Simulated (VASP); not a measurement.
Here is a VASP 6.6.1 calculation.

Contents of INCAR:

```
SYSTEM = PtS2
  PREC = Accurate
  ENCUT = 500
  EDIFF = 1E-6
  ISMEAR = 0
  SIGMA = 0.05
  LREAL = .False.
  LASPH = .True.
  NELM = 120
  ALGO = Normal
  ISIF = 2
  LWAVE = .False.
  LCHARG = .False.
  GGA = PE
  IVDW = 13
  NBANDS = 18
  GGA_COMPAT = .False.
```

File KPOINTS:

```
Automatic mesh
0
Gamma
  8 8 6
  0 0 0
```

POSCAR

```
PtS2
1.0
    3.5861405063      0.0000000001      0.0000000000
   -1.7930702532      3.1056887799      0.0000000000
    0.0000000000      0.0000000000      4.8679442837
Pt S
1 2
Direct
    0.0000000000      0.0000000000      0.0000000000
    0.3333333333      0.6666666667      0.2489108230
    0.6666666667      0.3333333333      0.7510891770
```

Potentials or basis: VASP PAW PBE potentials, release 64 (Pt, S).

Command:

```bash
$ cat potpaw_PBE.64/Pt/POTCAR potpaw_PBE.64/S/POTCAR > POTCAR
$ mpirun -np 1 vasp_std > vasp.out
```

Question: Predict the dispersion energy per atom.

Answer: -0.444 eV.

Question: Predict the largest force.

Answer: 0.038 eV/Å.

Question: Estimate the pressure.

Answer: -1.6 GPa.

Question: Estimate the band gap on the k mesh.

Answer: 0.44 eV (least direct gap 0.92 eV).

Forces on the atoms (eV/Å):
```
Pt   0.000  0.000  0.000
S    0.000  0.000 -0.038
S    0.000  0.000  0.038
```

Caveat: spin-orbit coupling is left out, which moves the levels of the heavy elements. A k mesh can miss the band edges.

Run time: the PBE+D4 single point behind this (3 atoms in its input) needed 44 s of wall time on one MPI rank of Intel Xeon 8481C. The host was shared with other jobs.
